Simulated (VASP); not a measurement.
# TlSn in VASP: further runs, part 2 of 2

VASP 6.6.1. Earlier steps stand in the parts before.

## Step 4: Single point, PBEsol

This run uses another cell than the first one.

Contents of INCAR:

```
SYSTEM = TlSn
PREC = Accurate
ENCUT = 400
EDIFF = 1E-6
ISMEAR = -1
SIGMA = 0.1
LREAL = .False.
LASPH = .True.
NELM = 120
ALGO = Normal
ISIF = 2
LWAVE = .False.
LCHARG = .False.
LDIPOL = .True.
IDIPOL = 3
DIPOL = 0.5 0.5 0.500
GGA = PS
NBANDS = 35
GGA_COMPAT = .False.
NELMDL = -8
```

Contents of KPOINTS:

```
regular mesh
0
Gamma
  5 4 1
  0 0 0
```

Contents of POSCAR:

```
TlSn
1.0
    3.6147300000      0.0000000000      0.0000000000
    0.0000000000      4.3750000000      0.0000000000
    0.0000000000      0.0000000000     21.4220950000
Tl Sn
2 2
Direct
    0.0000000000      0.0000000000      0.3734462012
    0.0000000000      0.0000000000      0.5421845996
    0.5000000000      0.5000000000      0.4578154004
    0.5000000000      0.5000000000      0.6265537988
```

Potentials or basis: VASP PAW PBE potentials, release 64 (Tl_d, Sn_d).

The run is started by

```sh
> cat potpaw_PBE.64/Tl_d/POTCAR potpaw_PBE.64/Sn_d/POTCAR > POTCAR
> mpirun -np 1 vasp_std > vasp.out
```

OUTCAR:

```text
SYSTEM = TlSn
   PREC = Accurate
   ENCUT = 400
   EDIFF = 1E-6
   ISMEAR = -1
   LREAL = .False.
   LASPH = .True.
   NELM = 120
   ISIF = 2
   GGA = PS
   NELMDL = -8

 ion  position               nearest neighbor table
   1  0.000  0.000  0.373-   3 3.36   3 3.36   3 3.36   3 3.36   2 3.61
   2  0.000  0.000  0.542-   3 3.36   3 3.36   3 3.36   3 3.36   4 3.36   4 3.36   4 3.36   4 3.36
                             1 3.61
   3  0.500  0.500  0.458-   2 3.36   2 3.36   2 3.36   2 3.36   1 3.36   1 3.36   1 3.36   1 3.36
                             4 3.61
   4  0.500  0.500  0.627-   2 3.36   2 3.36   2 3.36   2 3.36   3 3.61
[... 534 lines left out ...]
  -------------------------------------------------------------------------------------
  Total       -2.3622919     -1.8863115     -4.0155119      0.0000000      0.0000000      0.0000000
  in kB      -11.1719318     -8.9208890    -18.9904668      0.0000000      0.0000000      0.0000000
  external PRESSURE =     -13.0277625 kB  Pullay stress =       0.0000000 kB

 VOLUME and BASIS-vectors are now :
 -----------------------------------------------------------------------------
  energy-cutoff  :      400.00
  volume of cell :      338.78
      direct lattice vectors                 reciprocal lattice vectors
     3.614730000  0.000000000  0.000000000     0.276645835  0.000000000  0.000000000
     0.000000000  4.375000000  0.000000000     0.000000000  0.228571429  0.000000000
     0.000000000  0.000000000 21.422095000     0.000000000  0.000000000  0.046680775

 POSITION                                       TOTAL-FORCE (eV/Angst)
 -----------------------------------------------------------------------------------
      0.00000      0.00000      8.00000         0.000000      0.000000      0.305765
      0.00000      0.00000     11.61473         0.000000      0.000000     -0.120160
      1.80737      2.18750      9.80736         0.000000      0.000000      0.694376
      1.80737      2.18750     13.42210         0.000000      0.000000     -0.879980
 -----------------------------------------------------------------------------------
    total drift:                                0.000000     -0.000000     -0.002999

  FREE ENERGIE OF THE ION-ELECTRON SYSTEM (eV)
  ---------------------------------------------------
  free  energy   TOTEN  =       -12.5354030964 eV

  energy  without entropy=      -12.4450441290  energy(sigma->0) =      -12.49022361

 vacuum level on the upper side and lower side of the slab         3.691         3.346
```

stdout:

```text
POSCAR found type information on POSCAR TlSn
 POSCAR found :  2 types and       4 ions
 scaLAPACK will be used
 -----------------------------------------------------------------------------
|                                                                             |
|                                                                             |
|     You enforced a specific xc type in the INCAR file but a different       |
|     I HOPE YOU KNOW WHAT YOU ARE DOING!                                     |
|                                                                             |
 -----------------------------------------------------------------------------

 LDA part: xc-table for (Slater+PW92), standard interpolation
 POSCAR, INCAR and KPOINTS ok, starting setup
 FFT: planning ... GRIDC
 FFT: planning ... GRID_SOFT
 FFT: planning ... GRID
 WAVECAR not read
 entering main loop
```

Wall time 1.8 min (1 thread of Intel Xeon 8481C, shared host); peak memory 0.33 GiB.

What came out:

```
Free energy            : -12.5354 eV
Largest force          : 0.880 eV/Å
Band gap on the k mesh : zero (bands 27 and 28 overlap by 1.56 eV)
```

Forces in eV/Å, atoms in the order of the input:
```
Tl   0.000  0.000  0.306
Tl   0.000  0.000 -0.120
Sn   0.000  0.000  0.694
Sn   0.000  0.000 -0.880
```

Caveat: the PAW data sets were made with another functional, which shifts forces and pressure a little; spin-orbit coupling is left out, which moves the levels of the heavy elements.

## Step 5: The runs side by side

```tsv
cell	gap on the mesh (eV)	largest force (eV/Å)
a = 3.615, b = 4.375, c = 15.422 Å, 4 atoms	none	0.88
a = 3.615, b = 4.375, c = 18.422 Å, 4 atoms	none	0.88
a = 3.615, b = 4.375, c = 21.422 Å, 4 atoms	none	0.88
```

Alike in all rows: task single point; level PBEsol; potentials or basis VASP PAW PBE potentials, release 64 (Tl_d, Sn_d); no spin polarisation; k mesh 5 × 4 × 1; cutoff (eV) 400; smearing fermi-dirac 0.1 eV.

Caveats: the PAW data sets were made with another functional, which shifts forces and pressure a little; spin-orbit coupling is left out, which moves the levels of the heavy elements.

Total energies depend on the potentials used, so only differences within one code and one set of settings carry meaning.
